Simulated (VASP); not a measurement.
# CO2 (fluorite type) (Fm-3m) in VASP: single point with PBE

Aim: the single point of CO2 (fluorite type) with PBE.

Everything below comes from runs of VASP 6.6.1. Logs are shortened: lines on timing, memory, paths and dates and some standing lists are left out, and cuts for length are marked.

**1. The cell of the first run**

The structure is cubic, space group Fm-3m (No. 225). The conventional cell has a = 4.557 Å, b = 4.557 Å, c = 4.557 Å, α = 90.00°, β = 90.00°, γ = 90.00°. C (site symmetry m-3m) has 8 O at 1.97 Å within 2.6 Å. O (site symmetry -43m) has 4 C at 1.97 Å and 6 O at 2.28 Å within 2.6 Å.

**2. Single point, PBE**

Input file INCAR:

```
PREC = Accurate ; ENCUT = 520
EDIFF = 1E-6 ; ISMEAR = -1
SIGMA = 0.06122561905347299 ; LREAL = False
LASPH = True ; NELM = 80
ALGO = Normal ; ISIF = 2
LWAVE = False ; LCHARG = False
GGA = PE ; NBANDS = 15
```

Input file KPOINTS:

```
Automatic mesh
0
Gamma
  42 42 42
```

Input file POSCAR:

```
CO2
1.0
    0.0000000000      2.2787208265      2.2787208265
    2.2787208265      0.0000000000      2.2787208265
    2.2787208265      2.2787208265      0.0000000000
C O
1 2
Direct
    0.0000000000      0.0000000000      0.0000000000
    0.2500000000      0.2500000000      0.2500000000
    0.7500000000      0.7500000000      0.7500000000
```

Potentials or basis: VASP PAW PBE potentials, release 64 (C, O).

Run with:

```console
$ cat potpaw_PBE.64/C/POTCAR potpaw_PBE.64/O/POTCAR > POTCAR
$ mpirun -np 1 vasp_std > vasp.out
```

OUTCAR:

```text
PREC = Accurate
   ENCUT = 520
   EDIFF = 1E-6
   ISMEAR = -1
   LREAL = False
   LASPH = True
   NELM = 80
   ISIF = 2
   GGA = PE

 ion  position               nearest neighbor table
   1  0.000  0.000  0.000-   3 1.97   3 1.97   3 1.97   2 1.97   3 1.97   2 1.97   2 1.97   2 1.97

   2  0.250  0.250  0.250-   1 1.97   1 1.97   1 1.97   1 1.97
   3  0.750  0.750  0.750-   1 1.97   1 1.97   1 1.97   1 1.97

  LATTYP: Found a face centered cubic cell.
 ALAT       =     4.5574416530

  Lattice vectors:

 A1 = (   0.0000000000,   2.2787208265,   2.2787208265)
 A2 = (   2.2787208265,   0.0000000000,   2.2787208265)
 A3 = (   2.2787208265,   2.2787208265,   0.0000000000)

Analysis of symmetry for initial positions (statically):
=====================================================================
 Subroutine PRICEL returns:
 Original cell was already a primitive cell.

 Routine SETGRP: Setting up the symmetry group for a
 face centered cubic supercell.

 Subroutine GETGRP returns: Found 48 space group operations
 (whereof 48 operations were pure point group operations)
 out of a pool of 48 trial point group operations.

The static configuration has the point symmetry O_h .

Analysis of symmetry for dynamics (positions and initial velocities):
=====================================================================
 Subroutine PRICEL returns:
 Original cell was already a primitive cell.

 Routine SETGRP: Setting up the symmetry group for a
 face centered cubic supercell.

 Subroutine GETGRP returns: Found 48 space group operations
 (whereof 48 operations were pure point group operations)
 out of a pool of 48 trial point group operations.

The dynamic configuration has the point symmetry O_h .

 Subroutine INISYM returns: Found 48 space group operations
 (whereof 48 operations are pure point group operations),
 and found     1 'primitive' translations

----------------------------------------------------------------------------------------

                                     Primitive cell

  volume of cell :      23.6648

  direct lattice vectors                    reciprocal lattice vectors
     0.000000000  2.278720826  2.278720826    -0.219421350  0.219421350  0.219421350
     2.278720826  0.000000000  2.278720826     0.219421350 -0.219421350  0.219421350
     2.278720826  2.278720826  0.000000000     0.219421350  0.219421350 -0.219421350

  length of vectors
     3.222597898  3.222597898  3.222597898     0.380048926  0.380048926  0.380048926

  position of ions in fractional coordinates (direct lattice)
     0.000000000  0.000000000  0.000000000
     0.250000000  0.250000000  0.250000000
     0.750000000  0.750000000  0.750000000

  ion indices of the primitive-cell ions
   primitive index   ion index
                 1           1
                 2           2
                 3           3

----------------------------------------------------------------------------------------

 KPOINTS: Automatic mesh

Automatic generation of k-mesh.
 Grid dimensions read from file:
 generate k-points for:   42   42   42

 Generating k-lattice:

  Cartesian coordinates                     Fractional coordinates (reciprocal lattice)
    -0.005224318  0.005224318  0.005224318     0.023809524  0.000000000  0.000000000
     0.005224318 -0.005224318  0.005224318     0.000000000  0.023809524  0.000000000
     0.005224318  0.005224318 -0.005224318     0.000000000  0.000000000  0.023809524

  Length of vectors
     0.009048784  0.009048784  0.009048784

  Shift w.r.t. Gamma in fractional coordinates (k-lattice)
     0.000000000  0.000000000  0.000000000

 Subroutine IBZKPT returns following result:
 ===========================================

 Found   1903 irreducible k-points:

 Following reciprocal coordinates:
            Coordinates               Weight
  0.000000  0.000000  0.000000      1.000000
  0.023810  0.000000  0.000000      8.000000
  0.047619  0.000000  0.000000      8.000000
  0.071429  0.000000  0.000000      8.000000
  0.095238  0.000000  0.000000      8.000000
  0.119048  0.000000  0.000000      8.000000
[... 16 lines left out ...]
  0.023810  0.023810  0.000000      6.000000
  0.047619  0.023810  0.000000     24.000000
 [... further k-points ...]
   k-points           NKPTS =   1903   k-points in BZ     NKDIM =   1903   number of bands    NBANDS=     15
   number of dos      NEDOS =    301   number of ions     NIONS =      3
   total plane-waves  NPLWV =  13824
   dimension x,y,z NGX =    24 NGY =   24 NGZ =   24
   dimension x,y,z NGXF=    48 NGYF=   48 NGZF=   48
   ions per type =               1   2
   NGX,Y,Z   is equivalent  to a cutoff of  12.38, 12.38, 12.38 a.u.
   NGXF,Y,Z  is equivalent  to a cutoff of  24.76, 24.76, 24.76 a.u.
 SYSTEM =  unknown system
   PREC   = accura    normal or accurate (medium, high low for compatibility)
   ISTART =      0    job   : 0-new  1-cont  2-samecut
   ICHARG =      2    charge: 1-file 2-atom 10-const
   ISPIN  =      1    spin polarized calculation?
   LNONCOLLINEAR =      F non collinear calculations
   LSORBIT =      F    spin-orbit coupling
   LASPH  =      T    aspherical Exc in radial PAW
   ENCUT  =  520.0 eV  38.22 Ry    6.18 a.u.   5.99  5.99  5.99*2*pi/ulx,y,z
   NELM   =     80;   NELMIN=  2; NELMDL= -5     # of ELM steps
   EDIFF  = 0.1E-05   stopping-criterion for ELM
   LREAL  =      F    real-space projection
   EDIFFG = 0.1E-04   stopping-criterion for IOM
   NSW    =      0    number of steps for IOM
   IBRION =     -1    ionic relax: 0-MD 1-quasi-New 2-CG
   NFREE  =      0    steps in history (QN), initial steepest desc. (CG)
   ISIF   =      2    stress and relaxation
   ISYM   =      2    0-nonsym 1-usesym 2-fastsym
   POTIM  = 0.5000    time-step for ionic-motion
   TEBEG  =    0.0;   TEEND  =   0.0 temperature during run
   PSTRESS=    0.0 pullay stress
   NELECT =      16.0000    total number of electrons
   NUPDOWN=      -1.0000    fix difference up-down
   EMIN   =  10.00;   EMAX   =-10.00  energy-range for DOS
   EFERMI =   0.00;   METHOD = LEGACY
   ISMEAR =    -1;   SIGMA  =   0.06  broadening in eV -4-tet -1-fermi 0-gaus
   EFERMI_NEDOS =   21; number of points for ismear=-14 and -15
   IALGO  =     38    algorithm
   IMIX   =      4    mixing-type and parameters
     AMIX     =   0.40;   BMIX     =  1.00
     AMIX_MAG =   1.60;   BMIX_MAG =  1.00
  volume/ion in A,a.u.               =       7.89        53.23
  Fermi-wavevector in a.u.,A,eV,Ry     =   1.436858  2.715267 28.090038  2.064560
  Thomas-Fermi vector in A             =   2.555999
   LORBIT       =      0    0 simple, 1 ext, 2 COOP (PROOUT), +10 PAW based schemes
   GGA     = PE    functional components
   LHFCALC =     F    Hartree Fock is set to
   AEXX    =    0.0000 exact exchange contribution
   IVDW    =     0    specifies the selected vdW correction
   LEPSILON=     F    determine dielectric tensor
   LRPA    =     F    only Hartree local field effects (RPA)
 non-spin polarized calculation
  energy-cutoff  :      520.00
  volume of cell :       23.66
 maximum number of plane-waves:       650
   NGX = 11   NGY = 11   NGZ = 11

 number of electron      16.0000012 magnetization

 Free energy of the ion-electron system (eV)
  ---------------------------------------------------
  ext. energy  EPLUGINS =         0.00000000
  ---------------------------------------------------
  free energy    TOTEN  =       -12.23372358 eV

  energy without entropy =      -12.20383154  energy(sigma->0) =      -12.21877756

 E-fermi :   4.0889     XC(G=0): -11.8278

 val. band max:        4.0887991077   @ k =  -0.4762   0.3095   0.0000
 cond. band min:       4.0890410918   @ k =  -0.4762   0.3333   0.0714
 fundamental gap:      0.0002419842
 Fermi energy:         4.0888976516

 k-point     1 :       0.0000    0.0000    0.0000
  band No.  band energies     occupation
      1     -17.4535      2.00000
      2     -11.3243      2.00000
      3      -0.4679      2.00000
      4       0.1536      2.00000
      5       0.1536      2.00000
      6       0.1536      2.00000
      7       1.5927      2.00000
      8       1.5927      2.00000
      9       1.5927      2.00000
     10       6.7424      0.00000
     11       6.7424      0.00000
     12       6.7424      0.00000
     13      18.5485      0.00000
     14      22.6520      0.00000
     15      22.6520      0.00000

 k-point     2 :       0.0238    0.0000    0.0000
  band No.  band energies     occupation
      1     -17.4463      2.00000
      2     -11.3320      2.00000
      3      -0.5321      2.00000
      4       0.1184      2.00000
      5       0.1453      2.00000
      6       0.1453      2.00000
      7       1.5955      2.00000
      8       1.5955      2.00000
      9       1.6941      2.00000
     10       6.7451      0.00000
     11       6.7494      0.00000
     12       6.7494      0.00000
     13      18.5574      0.00000
     14      22.6562      0.00000
     15      22.6562      0.00000

 k-point     3 :       0.0476    0.0000    0.0000
  band No.  band energies     occupation
      1     -17.4235      2.00000
      2     -11.3553      2.00000
      3      -0.7221      2.00000
      4       0.0605      2.00000
      5       0.1211      2.00000
      6       0.1211      2.00000
      7       1.6031      2.00000
      8       1.6031      2.00000
      9       1.9473      2.00000
     10       6.7555      0.00000
     11       6.7710      0.00000
     12       6.7710      0.00000
     13      18.5831      0.00000
     14      22.6691      0.00000
     15      22.6691      0.00000
[... 343 lines left out ...]
 k-point    23 :       0.0238    0.0238    0.0000
  band No.  band energies     occupation
      1     -17.4436      2.00000
      2     -11.3346      2.00000
      3      -0.5502      2.00000
      4       0.1041      2.00000
      5       0.1041      2.00000
      6       0.1778      2.00000
      7       1.6347      2.00000
      8       1.6347      2.00000
      9       1.6538      2.00000
     10       6.7271      0.00000
     11       6.7615      0.00000
     12       6.7615      0.00000
     13      18.5603      0.00000
     14      22.6474      0.00000
     15      22.6681      0.00000

 k-point    24 :       0.0476    0.0238    0.0000
  band No.  band energies     occupation
      1     -17.4259      2.00000
      2     -11.3525      2.00000
      3      -0.6925      2.00000
      4       0.0441      2.00000
      5       0.0503      2.00000
      6       0.1952      2.00000
      7       1.6065      2.00000
      8       1.6755      2.00000
      9       1.8584      2.00000
     10       6.7183      0.00000
     11       6.7854      0.00000
     12       6.7876      0.00000
     13      18.5803      0.00000
     14      22.6476      0.00000
     15      22.6884      0.00000

 [... further k-points ...]

------------------------ aborting loop because EDIFF is reached ----------------------------------------

  FORCE on cell =-STRESS in cart. coord.  units (eV):
  Direction    XX          YY          ZZ          XY          YZ          ZX
  --------------------------------------------------------------------------------------
  -------------------------------------------------------------------------------------
  Total       -0.8981181     -0.8981181     -0.8981181      0.0000000     -0.0000000      0.0000000
  in kB      -60.8051960    -60.8051960    -60.8051960      0.0000000     -0.0000000      0.0000000
  external PRESSURE =     -60.8051960 kB  Pullay stress =       0.0000000 kB

 VOLUME and BASIS-vectors are now :
 -----------------------------------------------------------------------------
  energy-cutoff  :      520.00
  volume of cell :       23.66
      direct lattice vectors                 reciprocal lattice vectors
     0.000000000  2.278720826  2.278720826    -0.219421350  0.219421350  0.219421350
     2.278720826  0.000000000  2.278720826     0.219421350 -0.219421350  0.219421350
     2.278720826  2.278720826  0.000000000     0.219421350  0.219421350 -0.219421350

 POSITION                                       TOTAL-FORCE (eV/Angst)
 -----------------------------------------------------------------------------------
      0.00000      0.00000      0.00000         0.000000     -0.000000     -0.000000
      1.13936      1.13936      1.13936        -0.000000     -0.000000      0.000000
      3.41808      3.41808      3.41808         0.000000      0.000000     -0.000000
 -----------------------------------------------------------------------------------
    total drift:                                0.000000      0.000000      0.000000

  FREE ENERGIE OF THE ION-ELECTRON SYSTEM (eV)
  ---------------------------------------------------
  free  energy   TOTEN  =       -12.2337235838 eV

  energy  without entropy=      -12.2038315356  energy(sigma->0) =      -12.21877756
```

Wall time 5.9 min (1 thread of Intel Xeon 8259CL, shared host); peak memory 0.62 GiB.

What came out:

| Quantity | Value |
| --- | --- |
| Free energy | -12.2337 eV |
| Pressure | -6.1 GPa |
| Band gap on the k mesh | zero (bands 8 and 9 overlap by 2.78 eV) |

Caveat: the cell stands under tension.
